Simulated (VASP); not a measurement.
Wanted: the native input for a VASP 6.6.1 run.

| Item | Value |
| --- | --- |
| Task | relaxation of cell and atoms |
| Functional | PBE |
| Potentials or basis | VASP PAW PBE potentials, release 64 (Ag) |
| Cutoff | 600 eV |
| k mesh | 3 × 3 × 2, shifted |
| Occupations | gaussian, width 0.1 eV |
| Spin | no spin polarisation |
| Dipole correction | no |
| Further INCAR settings | ALGO = Normal; EDIFF = 1e-07; ISYM = 0; IBRION = 2; EDIFFG = -0.04; NSW = 90; ISIF = 3 |

The structure of Ag lies in POSCAR:

```
Ag
1.0
    5.5487070000      0.0771400000      0.1822750000
    0.0771400000      5.1787750000      0.1714240000
    0.1822750000      0.1714240000      6.0445290000
Ag
9
Direct
    0.8704977560      0.8339627488      0.7006882938
    0.5432239576      0.5293108275      0.9827578652
    0.2165788359      0.2281475495      0.2805367664
    0.4492513750      0.1391843365      0.6893074792
    0.9993782764      0.3163358048      0.8608751241
    0.7684834488      0.4479182561      0.3991453206
    0.3193081063      0.6582086945      0.5326692864
    0.1015277663      0.7473402011      0.1138174818
    0.6626911016      0.0141915760      0.1458861108
```

The input as run:

INCAR

```
PREC = Accurate
ENCUT = 600
EDIFF = 1E-7
ISMEAR = 0
SIGMA = 0.1
LREAL = False
LASPH = True
NELM = 100
ALGO = Normal
ISIF = 3
LWAVE = False
LCHARG = False
GGA = PE
IBRION = 2
NSW = 90
EDIFFG = -0.04
ISYM = 0
```

KPOINTS

```
Automatic mesh
0
Gamma
  3 3 2
  0 0 0.5
```

Potentials or basis: VASP PAW PBE potentials, release 64 (Ag).

Run with:

```bash
$ cat potpaw_PBE.64/Ag/POTCAR > POTCAR
$ mpirun -np 1 vasp_std > vasp.out
```

Results of the run:

```json
{
 "Relaxed volume": "17.86 Å³/atom",
 "Relaxed cell": "a = 5.225 Å, b = 5.112 Å, c = 6.242 Å, α = 76.88°, β = 93.78°, γ = 97.88°",
 "Space group after relaxing (to 0.1 Å)": "Immm (No. 71)",
 "Energy gained by relaxing": "138.8 meV/atom",
 "Ionic steps": "47",
 "Pressure after relaxing": "0.0 GPa",
 "Largest force after relaxing": "0.031 eV/Å",
 "Band gap on the k mesh": "zero (an odd number of electrons rules out a gap without spin polarisation)"
}
```

Caveat: the k points lie up to 0.52 Å⁻¹ apart in the final cell, too coarse for converged energies and pressures of a metal.

Run time: 23 min on 1 thread of Intel(R) Xeon(R) 6975P-C (Granite Rapids), on a shared host, peak memory 0.34 GiB.
